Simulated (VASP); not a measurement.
# TaN (rocksalt type) (Fm-3m) in VASP: a series of runs

TaN (rocksalt type) is run at these levels: PBE; tasks: single point, relaxation of cell and atoms.

Program: VASP 6.6.1. These are calculated values, not measurements. Logs are shortened: lines on timing, memory, paths and dates and some standing lists are left out, and cuts for length are marked.

**1. The cell of the first run**

Symmetry: Fm-3m, No. 225, cubic system. Conventional cell: a = 4.417 Å, b = 4.417 Å, c = 4.417 Å, α = 90.00°, β = 90.00°, γ = 90.00°. Within 2.9 Å of Ta (site symmetry m-3m) lie 6 N at 2.21 Å. Within 2.9 Å of N (site symmetry m-3m) lie 6 Ta at 2.21 Å.

**2. Single point, PBE**

INCAR reads:

```
  PREC = Accurate
  ENCUT = 520
  EDIFF = 1E-6
  ISMEAR = -1
  SIGMA = 0.08
  LREAL = F
  LASPH = T
  NELM = 80
  ALGO = Normal
  ISIF = 2
  LWAVE = F
  LCHARG = F
  GGA = PE
  NBANDS = 15
```

KPOINTS reads:

```
Automatic mesh
0
Gamma
  17 17 17
```

POSCAR reads:

```
TaN
1.0
    0.0000000000      2.2085726923      2.2085726923
    2.2085726923      0.0000000000      2.2085726923
    2.2085726923      2.2085726923      0.0000000000
Ta N
1 1
Direct
    0.0000000000      0.0000000000      0.0000000000
    0.5000000000      0.5000000000      0.5000000000
```

Potentials or basis: VASP PAW PBE potentials, release 64 (Ta_pv, N).

Launch:

```bash
$ cat potpaw_PBE.64/Ta_pv/POTCAR potpaw_PBE.64/N/POTCAR > POTCAR
$ mpirun -np 1 vasp_std > vasp.out
```

OUTCAR:

```text
PREC = Accurate
   ENCUT = 520
   EDIFF = 1E-6
   ISMEAR = -1
   LREAL = F
   LASPH = T
   NELM = 80
   ISIF = 2
   GGA = PE

 ion  position               nearest neighbor table
   1  0.000  0.000  0.000-   2 2.21   2 2.21   2 2.21   2 2.21   2 2.21   2 2.21
   2  0.500  0.500  0.500-   1 2.21   1 2.21   1 2.21   1 2.21   1 2.21   1 2.21

  LATTYP: Found a face centered cubic cell.
 ALAT       =     4.4171453846

  Lattice vectors:

 A1 = (   0.0000000000,   2.2085726923,   2.2085726923)
 A2 = (   2.2085726923,   0.0000000000,   2.2085726923)
 A3 = (   2.2085726923,   2.2085726923,   0.0000000000)

Analysis of symmetry for initial positions (statically):
=====================================================================
 Subroutine PRICEL returns:
 Original cell was already a primitive cell.

 Routine SETGRP: Setting up the symmetry group for a
 face centered cubic supercell.

 Subroutine GETGRP returns: Found 48 space group operations
 (whereof 48 operations were pure point group operations)
 out of a pool of 48 trial point group operations.

The static configuration has the point symmetry O_h .

Analysis of symmetry for dynamics (positions and initial velocities):
=====================================================================
 Subroutine PRICEL returns:
 Original cell was already a primitive cell.

 Routine SETGRP: Setting up the symmetry group for a
 face centered cubic supercell.

 Subroutine GETGRP returns: Found 48 space group operations
 (whereof 48 operations were pure point group operations)
 out of a pool of 48 trial point group operations.

The dynamic configuration has the point symmetry O_h .

 Subroutine INISYM returns: Found 48 space group operations
 (whereof 48 operations are pure point group operations),
 and found     1 'primitive' translations

----------------------------------------------------------------------------------------

                                     Primitive cell

  volume of cell :      21.5459

  direct lattice vectors                    reciprocal lattice vectors
     0.000000000  2.208572692  2.208572692    -0.226390556  0.226390556  0.226390556
     2.208572692  0.000000000  2.208572692     0.226390556 -0.226390556  0.226390556
     2.208572692  2.208572692  0.000000000     0.226390556  0.226390556 -0.226390556

  length of vectors
     3.123393455  3.123393455  3.123393455     0.392119946  0.392119946  0.392119946

  position of ions in fractional coordinates (direct lattice)
     0.000000000  0.000000000  0.000000000
     0.500000000  0.500000000  0.500000000

  ion indices of the primitive-cell ions
   primitive index   ion index
                 1           1
                 2           2

----------------------------------------------------------------------------------------

 KPOINTS: Automatic mesh

Automatic generation of k-mesh.
 Grid dimensions read from file:
 generate k-points for:   17   17   17

 Generating k-lattice:

  Cartesian coordinates                     Fractional coordinates (reciprocal lattice)
    -0.013317092  0.013317092  0.013317092     0.058823529  0.000000000  0.000000000
     0.013317092 -0.013317092  0.013317092     0.000000000  0.058823529  0.000000000
     0.013317092  0.013317092 -0.013317092     0.000000000  0.000000000  0.058823529

  Length of vectors
     0.023065879  0.023065879  0.023065879

  Shift w.r.t. Gamma in fractional coordinates (k-lattice)
     0.000000000  0.000000000  0.000000000

 Subroutine IBZKPT returns following result:
 ===========================================

 Found    165 irreducible k-points:

 Following reciprocal coordinates:
            Coordinates               Weight
  0.000000  0.000000  0.000000      1.000000
  0.058824  0.000000  0.000000      8.000000
  0.117647  0.000000  0.000000      8.000000
  0.176471  0.000000  0.000000      8.000000
  0.235294  0.000000  0.000000      8.000000
  0.294118  0.000000  0.000000      8.000000
[... 16 lines left out ...]
 -0.176471  0.058824  0.000000     24.000000
 -0.117647  0.058824  0.000000     24.000000
 [... further k-points ...]
   k-points           NKPTS =    165   k-points in BZ     NKDIM =    165   number of bands    NBANDS=     15
   number of dos      NEDOS =    301   number of ions     NIONS =      2
   total plane-waves  NPLWV =  13824
   dimension x,y,z NGX =    24 NGY =   24 NGZ =   24
   dimension x,y,z NGXF=    48 NGYF=   48 NGZF=   48
   ions per type =               1   1
   NGX,Y,Z   is equivalent  to a cutoff of  12.77, 12.77, 12.77 a.u.
   NGXF,Y,Z  is equivalent  to a cutoff of  25.55, 25.55, 25.55 a.u.
 SYSTEM =  unknown system
   PREC   = accura    normal or accurate (medium, high low for compatibility)
   ISTART =      0    job   : 0-new  1-cont  2-samecut
   ICHARG =      2    charge: 1-file 2-atom 10-const
   ISPIN  =      1    spin polarized calculation?
   LNONCOLLINEAR =      F non collinear calculations
   LSORBIT =      F    spin-orbit coupling
   LASPH  =      T    aspherical Exc in radial PAW
   ENCUT  =  520.0 eV  38.22 Ry    6.18 a.u.   5.81  5.81  5.81*2*pi/ulx,y,z
   NELM   =     80;   NELMIN=  2; NELMDL= -5     # of ELM steps
   EDIFF  = 0.1E-05   stopping-criterion for ELM
   LREAL  =      F    real-space projection
   EDIFFG = 0.1E-04   stopping-criterion for IOM
   NSW    =      0    number of steps for IOM
   IBRION =     -1    ionic relax: 0-MD 1-quasi-New 2-CG
   NFREE  =      0    steps in history (QN), initial steepest desc. (CG)
   ISIF   =      2    stress and relaxation
   ISYM   =      2    0-nonsym 1-usesym 2-fastsym
   POTIM  = 0.5000    time-step for ionic-motion
   TEBEG  =    0.0;   TEEND  =   0.0 temperature during run
   PSTRESS=    0.0 pullay stress
   NELECT =      16.0000    total number of electrons
   NUPDOWN=      -1.0000    fix difference up-down
   EMIN   =  10.00;   EMAX   =-10.00  energy-range for DOS
   EFERMI =   0.00;   METHOD = LEGACY
   ISMEAR =    -1;   SIGMA  =   0.08  broadening in eV -4-tet -1-fermi 0-gaus
   EFERMI_NEDOS =   21; number of points for ismear=-14 and -15
   IALGO  =     38    algorithm
   IMIX   =      4    mixing-type and parameters
     AMIX     =   0.40;   BMIX     =  1.00
     AMIX_MAG =   1.60;   BMIX_MAG =  1.00
  volume/ion in A,a.u.               =      10.77        72.70
  Fermi-wavevector in a.u.,A,eV,Ry     =   1.482495  2.801509 29.902753  2.197790
  Thomas-Fermi vector in A             =   2.596274
   LORBIT       =      0    0 simple, 1 ext, 2 COOP (PROOUT), +10 PAW based schemes
   GGA     = PE    functional components
   LHFCALC =     F    Hartree Fock is set to
   AEXX    =    0.0000 exact exchange contribution
   IVDW    =     0    specifies the selected vdW correction
   LEPSILON=     F    determine dielectric tensor
   LRPA    =     F    only Hartree local field effects (RPA)
 non-spin polarized calculation
  energy-cutoff  :      520.00
  volume of cell :       21.55
 maximum number of plane-waves:       590
   NGX = 11   NGY = 11   NGZ = 11

 number of electron      16.0000003 magnetization

 Free energy of the ion-electron system (eV)
  ---------------------------------------------------
  ext. energy  EPLUGINS =         0.00000000
  ---------------------------------------------------
  free energy    TOTEN  =       -21.83760692 eV

  energy without entropy =      -21.82183129  energy(sigma->0) =      -21.82971910

 E-fermi :   9.3852     XC(G=0): -13.3649

 val. band max:        9.3578031304   @ k =  -0.2353   0.2941   0.0588
 cond. band min:       9.3876696231   @ k =  -0.2941   0.2353   0.0588
 fundamental gap:      0.0298664928
 Fermi energy:         9.3851557097

 k-point     1 :       0.0000    0.0000    0.0000
  band No.  band energies     occupation
      1     -26.4073      2.00000
      2     -26.4073      2.00000
      3     -26.4073      2.00000
      4      -9.3571      2.00000
      5       5.6086      2.00000
      6       5.6086      2.00000
      7       5.6086      2.00000
      8       7.3270      2.00000
      9       7.3270      2.00000
     10       7.3270      2.00000
     11       9.4575      0.57620
     12       9.4575      0.57620
     13      10.8031      0.00000
     14      18.7969      0.00000
     15      21.7283      0.00000

 k-point     2 :       0.0588    0.0000    0.0000
  band No.  band energies     occupation
      1     -26.4368      2.00000
      2     -26.4101      2.00000
      3     -26.4101      2.00000
      4      -9.2752      2.00000
      5       5.1527      2.00000
      6       5.3093      2.00000
      7       5.3093      2.00000
      8       7.4657      2.00000
      9       7.4657      2.00000
     10       7.5275      2.00000
     11       9.8004      0.01108
     12       9.8004      0.01108
     13      11.0652      0.00000
     14      19.0540      0.00000
     15      21.7281      0.00000

 k-point     3 :       0.1176    0.0000    0.0000
  band No.  band energies     occupation
      1     -26.5204      2.00000
      2     -26.4178      2.00000
      3     -26.4178      2.00000
      4      -9.0370      2.00000
      5       4.2045      2.00000
      6       4.6701      2.00000
      7       4.6701      2.00000
      8       7.7924      2.00000
      9       7.7924      2.00000
     10       7.8353      2.00000
     11      10.6502      0.00000
     12      10.6502      0.00000
     13      11.7420      0.00000
     14      19.7719      0.00000
     15      21.7277      0.00000
[... 343 lines left out ...]
 k-point    23 :      -0.1765    0.0588    0.0000
  band No.  band energies     occupation
      1     -26.6977      2.00000
      2     -26.4620      2.00000
      3     -26.4242      2.00000
      4      -8.4672      2.00000
      5       2.6027      2.00000
      6       3.5111      2.00000
      7       3.9576      2.00000
      8       8.1797      2.00000
      9       8.2072      2.00000
     10       9.0636      1.96472
     11      11.2837      0.00000
     12      12.8152      0.00000
     13      13.2763      0.00000
     14      21.2653      0.00000
     15      21.7274      0.00000

 k-point    24 :      -0.1176    0.0588    0.0000
  band No.  band energies     occupation
      1     -26.5698      2.00000
      2     -26.4441      2.00000
      3     -26.4142      2.00000
      4      -8.8643      2.00000
      5       3.5974      2.00000
      6       4.1585      2.00000
      7       4.5949      2.00000
      8       7.7391      2.00000
      9       7.9465      2.00000
     10       8.4697      1.99998
     11      10.3541      0.00001
     12      11.6451      0.00000
     13      12.3603      0.00000
     14      20.2825      0.00000
     15      21.7275      0.00000

 [... further k-points ...]

------------------------ aborting loop because EDIFF is reached ----------------------------------------

  FORCE on cell =-STRESS in cart. coord.  units (eV):
  Direction    XX          YY          ZZ          XY          YZ          ZX
  --------------------------------------------------------------------------------------
  -------------------------------------------------------------------------------------
  Total        0.1063878      0.1063878      0.1063878      0.0000000      0.0000000      0.0000000
  in kB        7.9111099      7.9111099      7.9111099      0.0000000      0.0000000      0.0000000
  external PRESSURE =       7.9111099 kB  Pullay stress =       0.0000000 kB

 VOLUME and BASIS-vectors are now :
 -----------------------------------------------------------------------------
  energy-cutoff  :      520.00
  volume of cell :       21.55
      direct lattice vectors                 reciprocal lattice vectors
     0.000000000  2.208572692  2.208572692    -0.226390556  0.226390556  0.226390556
     2.208572692  0.000000000  2.208572692     0.226390556 -0.226390556  0.226390556
     2.208572692  2.208572692  0.000000000     0.226390556  0.226390556 -0.226390556

 POSITION                                       TOTAL-FORCE (eV/Angst)
 -----------------------------------------------------------------------------------
      0.00000      0.00000      0.00000        -0.000000     -0.000000     -0.000000
      2.20857      2.20857      2.20857         0.000000      0.000000      0.000000
 -----------------------------------------------------------------------------------
    total drift:                                0.000000     -0.000000     -0.000000

  FREE ENERGIE OF THE ION-ELECTRON SYSTEM (eV)
  ---------------------------------------------------
  free  energy   TOTEN  =       -21.8376069180 eV

  energy  without entropy=      -21.8218312899  energy(sigma->0) =      -21.82971910
```

It took 14 s on 1 thread of Intel Xeon 6975P-C (Granite Rapids), shared host; peak memory 0.17 GiB.

What came out:

- Free energy: -21.8376 eV
- Pressure: 0.8 GPa
- Band gap on the k mesh: zero (bands 8 and 9 overlap by 3.88 eV)

Caveat: spin-orbit coupling is left out, which moves the levels of the heavy elements.

**3. Relaxation of cell and atoms, PBE**

This run uses another cell than the first one, of 10.00 Å³/atom.

INCAR reads:

```
SYSTEM = TaN
  PREC = Accurate
  ENCUT = 600
  EDIFF = 1E-7
  ISMEAR = -1
  SIGMA = 0.08
  LREAL = .False.
  LASPH = .True.
  NELM = 80
  ALGO = Normal
  ISIF = 3
  LWAVE = .False.
  LCHARG = .False.
  GGA = PE
  IBRION = 2
  NSW = 60
  EDIFFG = -0.005
```

KPOINTS reads:

```
Automatic mesh
0
Gamma
  17 17 17
  0 0 0
```

POSCAR reads:

```
TaN
1.0
    0.0000000000      2.1544346900      2.1544346900
    2.1544346900      0.0000000000      2.1544346900
    2.1544346900      2.1544346900      0.0000000000
Ta N
1 1
Direct
    0.0000000000      0.0000000000      0.0000000000
    0.5000000000      0.5000000000      0.5000000000
```

Potentials or basis: VASP PAW PBE potentials, release 64 (Ta_pv, N).

Launch:

```bash
$ cat potpaw_PBE.64/Ta_pv/POTCAR potpaw_PBE.64/N/POTCAR > POTCAR
$ mpirun -np 1 vasp_std > vasp.out
```

It took 84 s on 1 thread of Intel Xeon 6975P-C (Granite Rapids), shared host; peak memory 0.19 GiB.

The run converged. Its results:

| Item | Value |
| --- | --- |
| Free energy | -21.8377 eV |
| Relaxed volume | 10.80 Å³/atom |
| Relaxed cell | a = 3.126 Å, b = 3.126 Å, c = 3.126 Å, α = 60.00°, β = 60.00°, γ = 60.00° |
| Space group after relaxing (to 0.1 Å) | Fm-3m (No. 225) |
| Energy gained by relaxing | 69.6 meV/atom |
| Ionic steps | 17 |
| Pressure after relaxing | -0.1 GPa |
| Band gap on the k mesh | zero (bands 8 and 9 overlap by 3.87 eV) |

Step by step:
```csv
step,energy change (eV),largest force (eV/Å),pressure (GPa),volume (Å³)
1,0.0000,0.0000,30.01,20.00
2,0.5003,0.0000,-39.95,25.93
3,-0.1385,0.0000,-1.70,21.71
4,-0.1391,0.0000,-0.18,21.61
5,-0.1391,0.0000,0.33,21.57
6,-0.1391,0.0000,0.33,21.57
7,-0.1391,0.0000,0.29,21.58
8,-0.1391,0.0000,0.28,21.58
9,-0.1391,0.0000,0.28,21.58
10,-0.1391,0.0000,0.28,21.58
11,-0.1391,0.0000,0.28,21.58
12,-0.1391,0.0000,0.28,21.58
13,-0.1391,0.0000,0.28,21.58
14,-0.1391,0.0000,0.24,21.58
15,-0.1391,0.0000,0.20,21.58
16,-0.1391,0.0000,0.12,21.59
17,-0.1392,0.0000,-0.06,21.60
```

Final structure:
```
Ta N
1.0
     0.00000    2.21035    2.21035
     2.21035    0.00000    2.21035
     2.21035    2.21035    0.00000
Ta N
1 1
Direct
  0.00000 0.00000 0.00000
  0.50000 0.50000 0.50000
```

Levels at points of the mesh, in eV from the Fermi level:
```
           k point  band 4  band 5  band 6  band 7  band 8  band 9  band 10  band 11  band 12
(0.00, 0.00, 0.00)  -18.72   -3.77   -3.77   -3.77   -2.05   -2.05    -2.05     0.07     0.07
```

Caveat: the highest band is partly filled, so the run has too few bands; spin-orbit coupling is left out, which moves the levels of the heavy elements.

[end of part 1 of 2]

The gap in the log of VASP goes by the Fermi energy; the results here count the filled bands.